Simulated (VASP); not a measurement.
Set up this calculation in VASP 6.6.1, as the native input.

- Task: single point
- Functional: LDA
- Potentials or basis: VASP PAW LDA potentials, release 64 (Ti_sv)
- Cutoff: 500 eV
- k mesh: 15 × 15 × 15
- Occupations: fermi-dirac, width 0.05 eV
- Spin: no spin polarisation
- Dipole correction: no
- Further INCAR settings: ALGO = Normal; EDIFF = 1e-06; NBANDS = 12

The structure of Ti lies in POSCAR:

```
Ti
1.0
    0.0000000000      2.0014724832      2.0014724832
    2.0014724832      0.0000000000      2.0014724832
    2.0014724832      2.0014724832      0.0000000000
Ti
1
Direct
    0.0000000000      0.0000000000      0.0000000000
```

This isn't the form of Ti at room conditions, which is hcp.

These files were run (other wordings do the same):

INCAR

```
  ALGO = Normal
  EDIFF = 1E-6
  ENCUT = 500
  GGA_COMPAT = False
  ISIF = 2
  ISMEAR = -1
  LASPH = True
  LCHARG = False
  LREAL = False
  LWAVE = False
  NBANDS = 12
  NELM = 120
  PREC = Accurate
  SIGMA = 0.05
```

KPOINTS

```
k-points
0
Gamma
  15 15 15
```

Potentials or basis: VASP PAW LDA potentials, release 64 (Ti_sv).

The run is started by

```console
$ cat potpaw_LDA.64/Ti_sv/POTCAR > POTCAR
$ mpirun -np 1 vasp_std > vasp.out
```

It gave:

- Pressure: -0.3 GPa
- Band gap on the k mesh: zero (bands 6 and 7 overlap by 1.22 eV)

Run time: 29 s on 1 thread of Intel Xeon 8259CL, on a shared host, peak memory 0.14 GiB.
